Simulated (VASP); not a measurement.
The system is BaTe.

```
CELL_PARAMETERS angstrom
4.24482 0.00000 0.00000
0.00000 4.24482 0.00000
0.00000 0.00000 4.24482
ATOMIC_POSITIONS crystal
Ba 0.00000 0.00000 0.00000
Te 0.50000 0.50000 0.50000
```

Base run:

| Item | Value |
| --- | --- |
| Program | VASP 6.6.1 |
| Functional | PBE0 |
| Potentials or basis | VASP PAW PBE potentials, release 64 (Ba_sv, Te) |
| Cutoff | 400 eV |
| k mesh | 4 × 4 × 4 |
| Occupations | gaussian, width 0.01 eV |
| Spin | no spin polarisation |

Its results: band gap on the k mesh 2.12 eV (least direct gap 2.33 eV); pressure -0.1 GPa.

Question: After a change of settings the same cell gave: band gap on the k mesh 0.51 eV (least direct gap 0.73 eV); pressure 3.2 GPa. Which change was it?
A. functional from PBE0 to PBE; cutoff from 400 eV to 500 eV; k mesh from 4 × 4 × 4 to 2 × 2 × 2
B. functional from PBE0 to HSE06
C. functional from PBE0 to PBE-based global hybrid with 40 % exact exchange; share of exact exchange from 0.25 to 0.4
D. functional from PBE0 to r2SCAN; cutoff from 400 eV to 550 eV; occupations from gaussian, width 0.01 eV to methfessel-paxton, width 0.2 eV

Answer: A.

Caveats: some runs use coarse meshes; the structure was generated, so it needn't be the stable form of BaTe; spin-orbit coupling is left out, which moves the levels of the heavy elements; the PAW data sets were made with another functional, which shifts forces and pressure a little (at least some runs); semilocal functionals underestimate gaps, and a narrow one can read as zero (at least some runs).

Run times: 6 timed runs behind this (inputs of 2 atoms) took 6.8 s to 7.5 min of wall time each (median 5.7 min), on one MPI rank of Intel Xeon Platinum 8259CL (Skylake/Cascade Lake) or Intel Xeon Platinum 8488C (Sapphire Rapids). Among them: PBE single point, 6.8 s; r2SCAN single point, 36 s; PBE0 single point, 5.4 min; HSE06 single point (2 runs), 6.3 to 7.5 min each. The times give a sense of scale, and aren't a controlled comparison. The hosts were shared with other jobs.
